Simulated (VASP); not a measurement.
# Si12CN16 (a cell with a defect) in VASP: single point with PBE

Aim: the single point of Si12CN16 (a cell with a defect) with PBE.

All numbers are computed with VASP 6.6.1; they aren't measurements. Logs are shortened: lines on timing, memory, paths and dates and some standing lists are left out, and cuts for length are marked.

## Step 1: The cell of the first run

The cell holds a defect, 29 atoms: a = 7.663 Å, b = 7.663 Å, c = 5.852 Å, α = 90.00°, β = 90.00°, γ = 120.00°.

## Step 2: Single point, PBE

Input file INCAR:

```
PREC = Accurate ; ENCUT = 520
EDIFF = 1E-6 ; ISMEAR = -1
SIGMA = 0.01 ; LREAL = Auto
LASPH = True ; NELM = 100
ALGO = Normal ; ISIF = 2
LWAVE = False ; LCHARG = False
GGA = PE ; NBANDS = 86
```

Input file KPOINTS:

```
Automatic mesh
0
Gamma
  2 2 2
  0.5 0.5 0.5
```

Input file POSCAR:

```
Si12CN16
1.0
    7.6633883300      0.0000000000      0.0000000000
   -3.8316941700      6.6366889800      0.0000000000
    0.0000000000      0.0000000000      5.8522780000
Si N C
12 16 1
Direct
    0.2345554500      0.8244937700      0.3754231700
    0.4047882900      0.2276364800      0.1244777000
    0.8263430100      0.5929909200      0.1278042700
    0.1784902800      0.4078810200      0.3742881700
    0.5928969600      0.7623739000      0.3774594500
    0.7602827600      0.1711101500      0.1439505500
    0.2313179400      0.8156922300      0.8759432100
    0.4078297400      0.2281453100      0.6257835300
    0.8277506100      0.5918864600      0.6272828700
    0.1525498000      0.3646997700      0.8669771700
    0.5814848400      0.7461235800      0.8792136200
    0.7712849400      0.1766391300      0.6219514900
    0.3348850800      0.6651760800      0.3708243500
    0.6649464000      0.3303588000      0.1322510000
    0.9709700000      0.6711612200      0.3766089700
    0.3083813200      0.9669312500      0.1235147100
    0.6614293900      0.6869933100      0.1299699000
    0.3260164800      0.2930544400      0.3755684600
    0.0236684100      0.3366714800      0.1307825500
    0.6916776100      0.0221905600      0.3839108000
    0.3256381600      0.6521664000      0.8713961000
    0.6675560700      0.3304400000      0.6276134100
    0.9683048100      0.6658311400      0.8779426100
    0.3034426900      0.9666921300      0.6284380500
    0.6711945900      0.6970106500      0.6268869600
    0.3525822600      0.3142726700      0.8735178000
    0.0280837900      0.3398208200      0.6091497000
    0.7355787200      0.0345165200      0.8828908200
   -0.0390724400      0.0906465500     -0.0282565900
```

Potentials or basis: VASP PAW PBE potentials, release 64 (Si, N, C).

Command:

```
$ cat potpaw_PBE.64/Si/POTCAR potpaw_PBE.64/N/POTCAR potpaw_PBE.64/C/POTCAR > POTCAR
$ mpirun -np 1 vasp_std > vasp.out
```

OUTCAR:

```text
PREC = Accurate
   ENCUT = 520
   EDIFF = 1E-6
   ISMEAR = -1
   LREAL = Auto
   LASPH = True
   NELM = 100
   ISIF = 2
   GGA = PE

 ion  position               nearest neighbor table
   1  0.235  0.824  0.375-  13 1.74  16 1.75  24 1.76  15 1.76   7 2.92   7 2.93   4 3.00   5 3.01
                             8 3.06   2 3.06   3 3.08   9 3.08
   2  0.405  0.228  0.124-  26 1.74  14 1.74  16 1.75  18 1.75   8 2.92   8 2.93   6 2.97  10 3.02
                             3 3.04   1 3.06   4 3.07   7 3.11
   3  0.826  0.593  0.128-  23 1.74  17 1.74  15 1.74  14 1.76   9 2.92   9 2.93   6 3.01  11 3.04
                             2 3.04   5 3.06   7 3.07   1 3.08
   4  0.178  0.408  0.374-  27 1.70  13 1.72  18 1.75  19 1.76  10 2.90   5 2.97  10 2.98   1 3.00
                             2 3.07  12 3.07   6 3.09   8 3.09
   5  0.593  0.762  0.377-  13 1.73  17 1.74  20 1.74  25 1.74  11 2.92  11 2.94   4 2.97   1 3.01
                             6 3.05   3 3.06   9 3.07  12 3.11
   6  0.760  0.171  0.144-  14 1.71  20 1.72  19 1.77  28 1.81  29 2.17  12 2.80   2 2.97   3 3.01
                             5 3.05  12 3.06  10 3.07   4 3.09
   7  0.231  0.816  0.876-  21 1.73  23 1.75  24 1.76  16 1.76   1 2.92   1 2.93  11 2.99   9 3.05
                             3 3.07   2 3.11   8 3.11
   8  0.408  0.228  0.626-  26 1.73  22 1.74  24 1.75  18 1.76   2 2.92   2 2.93  10 2.99  12 3.00
                             9 3.03   1 3.06   4 3.09   7 3.11
   9  0.828  0.592  0.627-  23 1.74  25 1.75  15 1.75  22 1.75   3 2.92   3 2.93  12 2.99   8 3.03
[... 7 lines left out ...]
  13  0.335  0.665  0.371-   4 1.72   5 1.73   1 1.74
  14  0.665  0.330  0.132-   6 1.71   2 1.74   3 1.76
  15  0.971  0.671  0.377-   3 1.74   9 1.75   1 1.76
  16  0.308  0.967  0.124-   2 1.75   1 1.75   7 1.76
  17  0.661  0.687  0.130-   5 1.74  11 1.74   3 1.74
  18  0.326  0.293  0.376-   4 1.75   2 1.75   8 1.76
  19  0.024  0.337  0.131-   4 1.76   6 1.77  10 1.79
  20  0.692  0.022  0.384-   6 1.72  12 1.73   5 1.74
  21  0.326  0.652  0.871-  11 1.72   7 1.73  10 1.92
  22  0.668  0.330  0.628-  12 1.72   8 1.74   9 1.75
  23  0.968  0.666  0.878-   9 1.74   3 1.74   7 1.75
  24  0.303  0.967  0.628-   8 1.75   1 1.76   7 1.76
  25  0.671  0.697  0.627-   5 1.74  11 1.75   9 1.75
  26  0.353  0.314  0.874-   8 1.73   2 1.74  10 1.76
  27  0.028  0.340  0.609-   4 1.70  12 1.73  10 1.74
  28  0.736  0.035  0.883-  29 1.64   6 1.81  12 1.82  11 1.92
  29  0.961  0.091  0.972-  28 1.64  10 1.96   6 2.17

  LATTYP: Found a hexagonal cell.
 ALAT       =     7.6633883300
 C/A-ratio  =     0.7636671597

  Lattice vectors:

 A1 = (   7.6633883300,   0.0000000000,   0.0000000000)
 A2 = (  -3.8316941700,   6.6366889800,   0.0000000000)
 A3 = (   0.0000000000,   0.0000000000,   5.8522780000)

Analysis of symmetry for initial positions (statically):
=====================================================================
 Subroutine PRICEL returns:
 Original cell was already a primitive cell.

 Routine SETGRP: Setting up the symmetry group for a
 hexagonal supercell.

 Subroutine GETGRP returns: Found  1 space group operations
 (whereof  1 operations were pure point group operations)
 out of a pool of 24 trial point group operations.

The static configuration has the point symmetry C_1 .

Analysis of symmetry for dynamics (positions and initial velocities):
=====================================================================
 Subroutine PRICEL returns:
 Original cell was already a primitive cell.

 Routine SETGRP: Setting up the symmetry group for a
 hexagonal supercell.

 Subroutine GETGRP returns: Found  1 space group operations
 (whereof  1 operations were pure point group operations)
 out of a pool of 24 trial point group operations.

The dynamic configuration has the point symmetry C_1 .

 Subroutine INISYM returns: Found  1 space group operations
 (whereof  1 operations are pure point group operations),
 and found     1 'primitive' translations

----------------------------------------------------------------------------------------

                                     Primitive cell

  volume of cell :     297.6441

  direct lattice vectors                    reciprocal lattice vectors
     7.663388330  0.000000000  0.000000000     0.130490582  0.075338772  0.000000000
    -3.831694170  6.636688980  0.000000000     0.000000000  0.150677545  0.000000000
     0.000000000  0.000000000  5.852278000     0.000000000  0.000000000  0.170873632

  length of vectors
     7.663388330  7.663388339  5.852278000     0.150677545  0.150677545  0.170873632

  position of ions in fractional coordinates (direct lattice)
     0.234555450  0.824493770  0.375423170
[... 73 lines left out ...]
     0.000000000  0.075338772  0.000000000     0.000000000  0.500000000  0.000000000
     0.000000000  0.000000000  0.085436816     0.000000000  0.000000000  0.500000000

  Length of vectors
     0.075338772  0.075338772  0.085436816

  Shift w.r.t. Gamma in fractional coordinates (k-lattice)
     0.500000000  0.500000000  0.500000000

 Subroutine IBZKPT returns following result:
 ===========================================

 Found     12 irreducible k-points:

 Following reciprocal coordinates:
            Coordinates               Weight
  0.250000  0.250000  0.250000      2.000000
 -0.250000  0.500000  0.250000      2.000000
  0.500000  0.250000  0.250000      2.000000
 -0.250000 -0.250000  0.250000      2.000000
  0.250000  0.500000  0.250000      2.000000
  0.500000 -0.250000  0.250000      2.000000
 -0.250000  0.250000  0.250000      2.000000
 -0.250000  0.000000  0.250000      2.000000
  0.000000 -0.250000  0.250000      2.000000
  0.250000 -0.250000  0.250000      2.000000
  0.250000 -0.000000  0.250000      2.000000
  0.000000  0.250000  0.250000      2.000000
   k-points           NKPTS =     12   k-points in BZ     NKDIM =     12   number of bands    NBANDS=     86
   number of dos      NEDOS =    301   number of ions     NIONS =     29
   total plane-waves  NPLWV = 172800
   dimension x,y,z NGX =    60 NGY =   60 NGZ =   48
   dimension x,y,z NGXF=   120 NGYF=  120 NGZF=   96
   ions per type =              12  16   1
   NGX,Y,Z   is equivalent  to a cutoff of  13.02, 13.02, 13.64 a.u.
   NGXF,Y,Z  is equivalent  to a cutoff of  26.03, 26.03, 27.27 a.u.
 SYSTEM =  unknown system
   PREC   = accura    normal or accurate (medium, high low for compatibility)
   ISTART =      0    job   : 0-new  1-cont  2-samecut
   ICHARG =      2    charge: 1-file 2-atom 10-const
   ISPIN  =      1    spin polarized calculation?
   LNONCOLLINEAR =      F non collinear calculations
   LSORBIT =      F    spin-orbit coupling
   LASPH  =      T    aspherical Exc in radial PAW
   ENCUT  =  520.0 eV  38.22 Ry    6.18 a.u.  14.25 14.25 10.88*2*pi/ulx,y,z
   NELM   =    100;   NELMIN=  2; NELMDL= -5     # of ELM steps
   EDIFF  = 0.1E-05   stopping-criterion for ELM
   LREAL  =      T    real-space projection
   EDIFFG = 0.1E-04   stopping-criterion for IOM
   NSW    =      0    number of steps for IOM
   IBRION =     -1    ionic relax: 0-MD 1-quasi-New 2-CG
   NFREE  =      0    steps in history (QN), initial steepest desc. (CG)
   ISIF   =      2    stress and relaxation
   ISYM   =      2    0-nonsym 1-usesym 2-fastsym
   POTIM  = 0.5000    time-step for ionic-motion
   TEBEG  =    0.0;   TEEND  =   0.0 temperature during run
   PSTRESS=    0.0 pullay stress
   NELECT =     132.0000    total number of electrons
   NUPDOWN=      -1.0000    fix difference up-down
   EMIN   =  10.00;   EMAX   =-10.00  energy-range for DOS
   EFERMI =   0.00;   METHOD = LEGACY
   ISMEAR =    -1;   SIGMA  =   0.01  broadening in eV -4-tet -1-fermi 0-gaus
   EFERMI_NEDOS =   21; number of points for ismear=-14 and -15
   IALGO  =     38    algorithm
   IMIX   =      4    mixing-type and parameters
     AMIX     =   0.40;   BMIX     =  1.00
     AMIX_MAG =   1.60;   BMIX_MAG =  1.00
  volume/ion in A,a.u.               =      10.26        69.26
  Fermi-wavevector in a.u.,A,eV,Ry     =   1.248438  2.359206 21.206013  1.558598
  Thomas-Fermi vector in A             =   2.382525
   LORBIT       =      0    0 simple, 1 ext, 2 COOP (PROOUT), +10 PAW based schemes
   GGA     = PE    functional components
   LHFCALC =     F    Hartree Fock is set to
   AEXX    =    0.0000 exact exchange contribution
   IVDW    =     0    specifies the selected vdW correction
   LEPSILON=     F    determine dielectric tensor
   LRPA    =     F    only Hartree local field effects (RPA)
 non-spin polarized calculation
  energy-cutoff  :      520.00
  volume of cell :      297.64
 maximum number of plane-waves:      8019
 NGX is ok and might be reduce to    60
   NGX = 29   NGY = 29   NGZ = 21

 number of electron     132.0000002 magnetization

 Free energy of the ion-electron system (eV)
  ---------------------------------------------------
  ext. energy  EPLUGINS =         0.00000000
  ---------------------------------------------------
  free energy    TOTEN  =      -231.04305095 eV

  energy without entropy =     -231.04305095  energy(sigma->0) =     -231.04305095

 E-fermi :   8.2961     XC(G=0): -10.9281

 val. band max:        8.0538552422   @ k =   0.2500  -0.2500   0.2500
 cond. band min:      10.1094853317   @ k =  -0.2500   0.2500   0.2500
 fundamental gap:      2.0556300895
 Fermi energy:         8.2961274704

 k-point     1 :       0.2500    0.2500    0.2500
  band No.  band energies     occupation
      1     -11.3178      2.00000
      2     -10.6400      2.00000
      3     -10.2254      2.00000
      4      -9.7901      2.00000
      5      -9.4640      2.00000
      6      -9.2596      2.00000
[... 961 lines left out ...]
     77      12.8908      0.00000
     78      13.1062      0.00000
 [bands above 78 left out]

------------------------ aborting loop because EDIFF is reached ----------------------------------------

  FORCE on cell =-STRESS in cart. coord.  units (eV):
  Direction    XX          YY          ZZ          XY          YZ          ZX
  --------------------------------------------------------------------------------------
  -------------------------------------------------------------------------------------
  Total        6.6284430     -3.8272213      8.2890691     -1.4152607     -1.7925552     -1.9793060
  in kB       35.6800015    -20.6014085     44.6189243     -7.6181546     -9.6490791    -10.6543334
  external PRESSURE =      19.8991725 kB  Pullay stress =       0.0000000 kB

 VOLUME and BASIS-vectors are now :
 -----------------------------------------------------------------------------
  energy-cutoff  :      520.00
  volume of cell :      297.64
      direct lattice vectors                 reciprocal lattice vectors
     7.663388330  0.000000000  0.000000000     0.130490582  0.075338772  0.000000000
    -3.831694170  6.636688980  0.000000000     0.000000000  0.150677545  0.000000000
     0.000000000  0.000000000  5.852278000     0.000000000  0.000000000  0.170873632

 POSITION                                       TOTAL-FORCE (eV/Angst)
 -----------------------------------------------------------------------------------
     -1.36172      5.47191      2.19708        -0.145389     -0.109346      0.025857
      2.22982      1.51075      0.72848        -0.071076      0.073319     -0.045245
      4.06043      3.93550      0.74795         0.012646      0.004223     -0.024244
     -0.19503      2.70698      2.19044         0.004232     -0.017207     -0.020899
      1.62242      5.05964      2.20900         0.047721     -0.057576      0.033669
      5.17070      1.13560      0.84244         0.081359      0.100209      0.035102
[... 21 lines left out ...]
      5.50477      0.22908      5.16692        -0.096154      0.065107      0.099367
      7.01663      0.60159      5.68691         0.107394      0.036978      0.036460
 -----------------------------------------------------------------------------------
    total drift:                                0.010376      0.009243      0.003405

  FREE ENERGIE OF THE ION-ELECTRON SYSTEM (eV)
  ---------------------------------------------------
  free  energy   TOTEN  =      -231.0430509534 eV

  energy  without entropy=     -231.0430509534  energy(sigma->0) =     -231.04305095
```

Wall time 18 min (1 thread of Intel Xeon Platinum 8259CL at 2.50GHz (Skylake/Cascade Lake), shared host); peak memory 0.51 GiB.

What came out:

* Free energy: -231.0431 eV
* Pressure: 2.0 GPa
* Largest force: 0.202 eV/Å
* Band gap on the k mesh: 2.06 eV

Forces on the atoms (eV/Å):
```
Si  -0.145 -0.109  0.026
Si  -0.071  0.073 -0.045
Si   0.013  0.004 -0.024
Si   0.004 -0.017 -0.021
Si   0.048 -0.058  0.034
Si   0.081  0.100  0.035
Si  -0.161 -0.076  0.038
Si  -0.034  0.081  0.003
Si  -0.008  0.010  0.014
Si   0.071  0.046 -0.047
Si   0.083 -0.072 -0.005
Si   0.115  0.124 -0.111
N   -0.039 -0.012  0.059
N    0.045  0.003 -0.062
N    0.117  0.104 -0.043
N    0.055 -0.098 -0.064
N   -0.048 -0.004  0.008
N    0.038 -0.024 -0.062
N   -0.115 -0.148  0.044
N   -0.037  0.111  0.013
N   -0.044  0.036  0.033
N   -0.010 -0.001 -0.078
N    0.077  0.086 -0.028
N    0.022 -0.123 -0.013
N   -0.057  0.018  0.037
N    0.091 -0.051 -0.002
N   -0.100 -0.105  0.128
N   -0.096  0.065  0.099
C    0.107  0.037  0.036
```
